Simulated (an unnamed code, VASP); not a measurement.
# HC8: VASP beside the unnamed code

Contents of INCAR:

```
SYSTEM = HC8
PREC = Accurate ; ENCUT = 520
EDIFF = 1E-7 ; ISMEAR = 0
SIGMA = 0.1 ; LREAL = .FALSE.
LASPH = .TRUE. ; NELM = 150
ALGO = Normal ; ISIF = 2
LWAVE = .FALSE. ; LCHARG = .FALSE.
ISPIN = 2 ; MAGMOM = 0 0 0 0 0 0 0 0 1
LORBIT = 11 ; LDIPOL = .TRUE.
IDIPOL = 3 ; DIPOL = 0.5 0.5 0.249
GGA = PE ; IVDW = 12
NBANDS = 30
```

KPOINTS

```
regular mesh
0
G
  6 6 1
  0 0 0
```

Contents of POSCAR:

```
HC8
1.0
    4.9313048824     -0.0000000001      0.0000000000
   -2.4656524412      4.2706353020      0.0000000000
    0.0000000000      0.0000000000     17.0000331944
C H
8 1
Direct
    0.3333333333      0.1666666667      0.2352956108
    0.3333333333      0.6666666667      0.2352956108
    0.8333333333      0.1666666667      0.2352956108
    0.8333333333      0.6666666667      0.2352956108
    0.1666666667      0.3333333333      0.2352936582
    0.1666666667      0.8333333333      0.2352936582
    0.6666666667      0.3333333333      0.2352936582
    0.6666666667      0.8333333333      0.2352936582
    0.5000000000      0.1666666667      0.3605894838
```

Input for the unnamed code:

```yaml
crystal:
  lattice:
    - [4.9313048824, -1.0e-10, 0.0]
    - [-2.4656524412, 4.270635302, 0.0]
    - [0.0, 0.0, 17.0000331944]
  atoms:
    - { symbol: C, position: [0.3333333333, 0.1666666667, 0.2352956108] }
    - { symbol: C, position: [0.3333333333, 0.6666666667, 0.2352956108] }
    - { symbol: C, position: [0.8333333333, 0.1666666667, 0.2352956108] }
    - { symbol: C, position: [0.8333333333, 0.6666666667, 0.2352956108] }
    - { symbol: C, position: [0.1666666667, 0.3333333333, 0.2352936582] }
    - { symbol: C, position: [0.1666666667, 0.8333333333, 0.2352936582] }
    - { symbol: C, position: [0.6666666667, 0.3333333333, 0.2352936582] }
    - { symbol: C, position: [0.6666666667, 0.8333333333, 0.2352936582] }
    - { symbol: H, position: [0.5, 0.1666666667, 0.3605894838], spin: 1.0 }
basis:
  ecutwfc: 420
kpoints:
  mp_grid: { grid: [6, 6, 1] }
hamiltonian:
  xc: pbe
  pseudopotentials: { kind: paw, paw: { folder: soft_1 } }
  dispersion: d3bj
scf:
  occupations: { method: gaussian, width: 0.1 }
output:
  forces: true
  eigenvalues: true
  populations: true
magnetization:
  spin_polarized: true
efield:
  axis: 3
  dipole_correction: true
  ramp_width: 0.04
```

Alike in both runs: task single point; functional PBE; dispersion D3(BJ); k mesh 6 × 6 × 1; occupations gaussian, width 0.1 eV; collinear spin.

|  | VASP | unnamed code |
| --- | --- | --- |
| version | VASP 6.6.1 | unnamed code |
| potentials or method | VASP PAW PBE potentials, release 64 (C, H) | scalar-relativistic, plane waves, PAW |
| plane-wave cutoff (eV) | 520 | 420 |
| valence electrons in the cell | 33 | 33 |

|  | VASP | unnamed code | unnamed code less VASP |
| --- | --- | --- | --- |
| gap on the k mesh at the Fermi level (eV) | 0.02 | 0.02 | 0.000 |
| least direct gap on the mesh (eV) | 0.02 | 0.02 | 0.000 |
| rms of the force components (eV/Å) | 0.093 | 0.093 | +0.0001 |
| net moment per atom (μB) | 0.11 | 0.11 | 0.000 |
| size of the moment on the site where the two differ most (μB) | 0.37 | 0.70 | +0.333 |

Site moments also hang on the region over which each program counts them. Atom by atom the forces differ by 0.000 eV/Å (rms over components). The unnamed code's warnings: stability check not made, structure snapped to symmetry.

Run times:

|  | VASP | unnamed code |
| --- | --- | --- |
| wall time | not given | 9.6 s |
| run on | 1 core | 1 thread |
| processor | Intel Xeon 6975P-C (Granite Rapids) | AMD EPYC 9R45 (Zen 5) |
| launch command | `mpirun -np 1 vasp_std > vasp.out` | `dft run input.yaml --threads 1 --pin off --max-ram 3072MiB --backend cpu --events-out ev --progress --plain --runs-dir out` |

Each time is that of a single run on a host shared with other jobs, which can slow it. A time includes anything else that the run computed. The unnamed code was a development build. These times show the scale of the cost.
